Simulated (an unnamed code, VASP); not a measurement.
# One calculation of Ag, two programs

File INCAR:

```
SYSTEM = Ag
  ALGO = Normal
  EDIFF = 1E-6
  ENCUT = 500
  GGA = PS
  GGA_COMPAT = .False.
  ISIF = 2
  ISMEAR = -1
  LASPH = .True.
  LCHARG = .False.
  LREAL = .False.
  LWAVE = .False.
  NBANDS = 18
  NELM = 120
  PREC = Accurate
  SIGMA = 0.1
```

KPOINTS

```
k-points
0
Gamma
  16 16 8
  0 0 0
```

File POSCAR:

```
Ag
1.0
   -1.9656855532      1.6172947411      1.4424003501
    1.6172947411     -1.9656855532      1.4424003501
    3.7343273834      3.7343273834     -2.0804787606
Ag
2
Direct
    0.9585787652      0.0414212348      1.0000000000
    0.7914212348      0.2085787652      0.5000000000
```

Input for the unnamed code:

```yaml
crystal:
  lattice:
    - [-1.9656855532, 1.6172947411, 1.4424003501]
    - [1.6172947411, -1.9656855532, 1.4424003501]
    - [3.7343273834, 3.7343273834, -2.0804787606]
  atoms:
    - { symbol: Ag, position: [0.9585787652, 0.0414212348, 1.0] }
    - { symbol: Ag, position: [0.7914212348, 0.2085787652, 0.5] }
hamiltonian:
  xc: pbesol
  pseudopotentials:
    kind: paw
    paw:
      Ag: "pseudopotentials/Ag.paw"
basis:
  ecutwfc: 420
  fft_grid_basis: typed
kpoints:
  mp_grid: { grid: [16, 16, 8], shift: [0, 0, 0] }
magnetization:
  spin_polarized: false
scf:
  occupations: { method: fermi_dirac, width: 0.1 }
  lower_state_search: "off"
output:
  stress: true
```

Alike in both runs: task single point; functional PBEsol; k mesh 16 × 16 × 8; occupations fermi-dirac, width 0.1 eV; no spin polarisation.

|  | VASP | unnamed code |
| --- | --- | --- |
| version | VASP 6.6.1 | unnamed code |
| potentials or method | VASP PAW PBE potentials, release 64 (Ag) | plane waves (420 eV) with PAW, scalar-relativistic |
| plane-wave cutoff (eV) | 500 | 420 |
| valence electrons in the cell | 22 | 38 |

|  | VASP | unnamed code | unnamed code less VASP |
| --- | --- | --- | --- |
| pressure (GPa) | -7.2 | -7.1 | +0.09 |
| traceless stress, the component that is largest in VASP (GPa) | -0.37 | -0.37 | +0.001 |

VASP's potentials were made for PBE, not for PBEsol, and the unnamed code warns of the same on its side. The functional is the same, so the differences come from potentials, cutoffs and numerics. VASP's potentials hold 22 valence electrons a cell and the unnamed code's 38, so a difference there can come from the potentials and not from the codes.
